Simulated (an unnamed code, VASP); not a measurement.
# Pd2PtS6 in VASP and in the unnamed code

Contents of INCAR:

```
ALGO = Normal
EDIFF = 1E-6
ENCUT = 520
GGA = PE
ISIF = 2
ISMEAR = 0
LASPH = True
LCHARG = False
LREAL = False
LWAVE = False
NBANDS = 43
NELM = 100
PREC = Accurate
SIGMA = 0.1
```

Contents of KPOINTS:

```
k-points
0
Gamma
  3 3 4
```

POSCAR

```
Pd2PtS6
1.0
    6.1705039000      0.0000000000      0.0000000000
   -3.0852520000      5.3438132000      0.0000000000
    0.0000000000      0.0000000000      6.2730940000
Pd Pt S
2 1 6
Direct
    0.6666667000      0.3333333000      0.0000000000
    0.3333333000      0.6666667000      0.0000000000
    0.0000000000      0.0000000000      0.0000000000
    0.6668830000      0.6668830000      0.1969960000
    0.3331170000      0.0000000000      0.1969960000
    0.0000000000      0.3331170000      0.1969960000
    0.0000000000      0.6668830000      0.8030040000
    0.6668830000      0.0000000000      0.8030040000
    0.3331170000      0.3331170000      0.8030040000
```

Input for the unnamed code:

```yaml
crystal:
  lattice:
    - [6.1705039, 0.0, 0.0]
    - [-3.085252, 5.3438132, 0.0]
    - [0.0, 0.0, 6.273094]
  atoms:
    - { symbol: Pd, position: [0.6666667, 0.3333333, 0.0] }
    - { symbol: Pd, position: [0.3333333, 0.6666667, 0.0] }
    - { symbol: Pt, position: [0.0, 0.0, 0.0] }
    - { symbol: S, position: [0.666883, 0.666883, 0.196996] }
    - { symbol: S, position: [0.333117, 0.0, 0.196996] }
    - { symbol: S, position: [0.0, 0.333117, 0.196996] }
    - { symbol: S, position: [0.0, 0.666883, 0.803004] }
    - { symbol: S, position: [0.666883, 0.0, 0.803004] }
    - { symbol: S, position: [0.333117, 0.333117, 0.803004] }
basis:
  ecutwfc: 420
kpoints:
  mp_grid: { grid: [3, 3, 4] }
hamiltonian:
  xc: pbe
scf:
  occupations: { method: gaussian, width: 0.1 }
  lower_state_search: "off"
output:
  forces: true
  stress: true
  eigenvalues: true
```

Alike in both runs: task single point; functional PBE; k mesh 3 × 3 × 4; occupations gaussian, width 0.1 eV; no spin polarisation.

```csv
,VASP,unnamed code
version,VASP 6.6.1,unnamed code
potentials or method,"VASP PAW PBE potentials, release 64 (Pd, Pt, S)","scalar-relativistic, plane waves, PAW"
plane-wave cutoff (eV),520,420
valence electrons in the cell,66,90
```

|  | VASP | unnamed code | unnamed code less VASP |
| --- | --- | --- | --- |
| gap on the k mesh at the Fermi level (eV) | 1.15 | 1.15 | -0.001 |
| least direct gap on the mesh (eV) | 1.16 | 1.16 | +0.004 |
| pressure (GPa) | -0.3 | 0.0 | +0.30 |
| traceless stress, the component that is largest in VASP (GPa) | 0.07 | 0.00 | -0.072 |
| rms of the force components (eV/Å) | 0.018 | 0.004 | -0.0146 |

Atom by atom the forces differ by 0.015 eV/Å (rms over components). VASP's potentials hold 66 valence electrons a cell and the unnamed code's 90, so a difference there can come from the potentials and not from the codes.

Spin-orbit coupling is off throughout.

Cost of the runs:

|  | VASP | unnamed code |
| --- | --- | --- |
| wall time | not given | 2.6 s |
| run on | 1 core | 4 threads |
| processor | Intel Xeon Platinum 8375C (Ice Lake) | Arm Neoverse V1 |
| launch command | `mpirun -np 1 vasp_std > vasp.out` | `dft run input.yaml --threads 4 --pin off --max-ram 8192MiB --backend cpu --events-out ev --progress --plain --runs-dir out` |

Each run was timed once on a shared host, so it is rough. A run may also have computed things that aren't shown. The unnamed code was a development build.
